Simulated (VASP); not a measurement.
# AgI (F-43m) in VASP: single point with PBE

Aim: the single point of AgI with PBE.

Everything below comes from runs of VASP 6.6.1. Logs are shortened: lines on timing, memory, paths and dates and some standing lists are left out, and cuts for length are marked.

### 1 The cell of the first run

The structure is cubic, space group F-43m (No. 216). The conventional cell has a = 6.631 Å, b = 6.631 Å, c = 6.631 Å, α = 90.00°, β = 90.00°, γ = 90.00°. Ag (site symmetry -43m) has 4 I at 2.87 Å within 3.8 Å. I (site symmetry -43m) has 4 Ag at 2.87 Å within 3.8 Å.

### 2 Single point, PBE

Input file INCAR:

```
SYSTEM = AgI
PREC = Accurate ; ENCUT = 500
EDIFF = 1E-6 ; ISMEAR = 0
SIGMA = 0.05 ; LREAL = .False.
LASPH = .True. ; NELM = 120
ALGO = Normal ; ISIF = 2
LWAVE = .False. ; LCHARG = .False.
GGA = PE ; NBANDS = 16
GGA_COMPAT = .False.
```

Input file KPOINTS:

```
Automatic mesh
0
Gamma
  8 8 8
  0 0 0
```

Input file POSCAR:

```
AgI
1.0
    0.0000000000      3.3155350029      3.3155350029
    3.3155350029      0.0000000000      3.3155350029
    3.3155350029      3.3155350029      0.0000000000
Ag I
1 1
Direct
    0.0000000000      0.0000000000      0.0000000000
    0.7500000000      0.7500000000      0.7500000000
```

Potentials or basis: VASP PAW PBE potentials, release 64 (Ag, I).

Started as:

```console
cat potpaw_PBE.64/Ag/POTCAR potpaw_PBE.64/I/POTCAR > POTCAR
mpirun -np 1 vasp_std > vasp.out
```

OUTCAR:

```text
SYSTEM = AgI
   PREC = Accurate
   ENCUT = 500
   EDIFF = 1E-6
   ISMEAR = 0
   LREAL = .False.
   LASPH = .True.
   NELM = 120
   ISIF = 2
   GGA = PE

 ion  position               nearest neighbor table
   1  0.000  0.000  0.000-   2 2.87   2 2.87   2 2.87   2 2.87
   2  0.750  0.750  0.750-   1 2.87   1 2.87   1 2.87   1 2.87

  LATTYP: Found a face centered cubic cell.
 ALAT       =     6.6310700058

  Lattice vectors:

 A1 = (   0.0000000000,   3.3155350029,   3.3155350029)
 A2 = (   3.3155350029,   0.0000000000,   3.3155350029)
 A3 = (   3.3155350029,   3.3155350029,   0.0000000000)

Analysis of symmetry for initial positions (statically):
=====================================================================
 Subroutine PRICEL returns:
 Original cell was already a primitive cell.

 Routine SETGRP: Setting up the symmetry group for a
 face centered cubic supercell.

 Subroutine GETGRP returns: Found 24 space group operations
 (whereof 24 operations were pure point group operations)
 out of a pool of 48 trial point group operations.

The static configuration has the point symmetry T_d .

Analysis of symmetry for dynamics (positions and initial velocities):
=====================================================================
 Subroutine PRICEL returns:
 Original cell was already a primitive cell.

 Routine SETGRP: Setting up the symmetry group for a
 face centered cubic supercell.

 Subroutine GETGRP returns: Found 24 space group operations
 (whereof 24 operations were pure point group operations)
 out of a pool of 48 trial point group operations.

The dynamic configuration has the point symmetry T_d .

 Subroutine INISYM returns: Found 24 space group operations
 (whereof 24 operations are pure point group operations),
 and found     1 'primitive' translations

----------------------------------------------------------------------------------------

                                     Primitive cell

  volume of cell :      72.8938

  direct lattice vectors                    reciprocal lattice vectors
     0.000000000  3.315535003  3.315535003    -0.150805224  0.150805224  0.150805224
     3.315535003  0.000000000  3.315535003     0.150805224 -0.150805224  0.150805224
     3.315535003  3.315535003  0.000000000     0.150805224  0.150805224 -0.150805224

  length of vectors
     4.688874568  4.688874568  4.688874568     0.261202311  0.261202311  0.261202311

  position of ions in fractional coordinates (direct lattice)
[... 66 lines left out ...]
   ions per type =               1   1
   NGX,Y,Z   is equivalent  to a cutoff of  12.76, 12.76, 12.76 a.u.
   NGXF,Y,Z  is equivalent  to a cutoff of  25.53, 25.53, 25.53 a.u.
 SYSTEM =  AgI
   PREC   = accura    normal or accurate (medium, high low for compatibility)
   ISTART =      0    job   : 0-new  1-cont  2-samecut
   ICHARG =      2    charge: 1-file 2-atom 10-const
   ISPIN  =      1    spin polarized calculation?
   LNONCOLLINEAR =      F non collinear calculations
   LSORBIT =      F    spin-orbit coupling
   LASPH  =      T    aspherical Exc in radial PAW
   ENCUT  =  500.0 eV  36.75 Ry    6.06 a.u.   8.55  8.55  8.55*2*pi/ulx,y,z
   NELM   =    120;   NELMIN=  2; NELMDL= -5     # of ELM steps
   EDIFF  = 0.1E-05   stopping-criterion for ELM
   LREAL  =      F    real-space projection
[... 7 lines left out ...]
   TEBEG  =    0.0;   TEEND  =   0.0 temperature during run
   PSTRESS=    0.0 pullay stress
   NELECT =      18.0000    total number of electrons
   NUPDOWN=      -1.0000    fix difference up-down
   EMIN   =  10.00;   EMAX   =-10.00  energy-range for DOS
   EFERMI =   0.00;   METHOD = LEGACY
   ISMEAR =     0;   SIGMA  =   0.05  broadening in eV -4-tet -1-fermi 0-gaus
   EFERMI_NEDOS =   21; number of points for ismear=-14 and -15
   IALGO  =     38    algorithm
   IMIX   =      4    mixing-type and parameters
     AMIX     =   0.40;   BMIX     =  1.00
     AMIX_MAG =   1.60;   BMIX_MAG =  1.00
  volume/ion in A,a.u.               =      36.45       245.96
  Fermi-wavevector in a.u.,A,eV,Ry     =   1.027075  1.940890 14.352548  1.054883
  Thomas-Fermi vector in A             =   2.161001
   LORBIT       =      0    0 simple, 1 ext, 2 COOP (PROOUT), +10 PAW based schemes
   GGA     = PE    functional components
   LHFCALC =     F    Hartree Fock is set to
   AEXX    =    0.0000 exact exchange contribution
   IVDW    =     0    specifies the selected vdW correction
   LEPSILON=     F    determine dielectric tensor
   LRPA    =     F    only Hartree local field effects (RPA)
 non-spin polarized calculation
 Gauss-broadening in eV      SIGMA  =   0.05
  energy-cutoff  :      500.00
  volume of cell :       72.89
 maximum number of plane-waves:      1868
 NGX is ok and might be reduce to    36
   NGX = 17   NGY = 17   NGZ = 17

 number of electron      18.0000004 magnetization

 Free energy of the ion-electron system (eV)
  ---------------------------------------------------
  ext. energy  EPLUGINS =         0.00000000
  ---------------------------------------------------
  free energy    TOTEN  =        -4.79206124 eV

  energy without entropy =       -4.79206124  energy(sigma->0) =       -4.79206124

 E-fermi :   2.7075     XC(G=0):  -8.1436

 val. band max:        2.4562989099   @ k =   0.0000   0.0000   0.0000
 cond. band min:       3.8014966799   @ k =   0.0000   0.0000   0.0000
 fundamental gap:      1.3451977700
 Fermi energy:         2.7075475688

 k-point     1 :       0.0000    0.0000    0.0000
  band No.  band energies     occupation
      1     -10.0158      2.00000
      2      -1.4025      2.00000
      3      -1.4025      2.00000
      4      -1.4025      2.00000
      5      -0.3596      2.00000
      6      -0.3596      2.00000
[... 433 lines left out ...]
      3      -1.2195      2.00000
      4      -1.0636      2.00000
      5      -0.3888      2.00000
      6      -0.3188      2.00000
[... 8 lines left out ...]
     15      13.0689      0.00000
     16      13.6635      0.00000

 [... further k-points ...]
[... 5 lines left out ...]
  --------------------------------------------------------------------------------------
  -------------------------------------------------------------------------------------
  Total       -0.0334637     -0.0334637     -0.0334637     -0.0000000     -0.0000000      0.0000000
  in kB       -0.7355186     -0.7355186     -0.7355186     -0.0000000     -0.0000000      0.0000000
  external PRESSURE =      -0.7355186 kB  Pullay stress =       0.0000000 kB

 VOLUME and BASIS-vectors are now :
 -----------------------------------------------------------------------------
  energy-cutoff  :      500.00
  volume of cell :       72.89
      direct lattice vectors                 reciprocal lattice vectors
     0.000000000  3.315535003  3.315535003    -0.150805224  0.150805224  0.150805224
     3.315535003  0.000000000  3.315535003     0.150805224 -0.150805224  0.150805224
     3.315535003  3.315535003  0.000000000     0.150805224  0.150805224 -0.150805224

 POSITION                                       TOTAL-FORCE (eV/Angst)
 -----------------------------------------------------------------------------------
      0.00000      0.00000      0.00000         0.000000      0.000000      0.000000
      4.97330      4.97330      4.97330        -0.000000     -0.000000     -0.000000
 -----------------------------------------------------------------------------------
    total drift:                               -0.000000     -0.000000     -0.000000

  FREE ENERGIE OF THE ION-ELECTRON SYSTEM (eV)
  ---------------------------------------------------
  free  energy   TOTEN  =        -4.7920612430 eV

  energy  without entropy=       -4.7920612430  energy(sigma->0) =       -4.79206124
```

Run time: 54 s. Hardware: 1 thread of Intel Xeon 8259CL, shared host; peak memory 0.21 GiB.

What came out:

```yaml
Free_energy: -4.7921 eV
Pressure: -0.1 GPa
Band_gap_on_the_k_mesh: 1.35 eV
```

Caveat: spin-orbit coupling is left out, which moves the levels of the heavy elements.
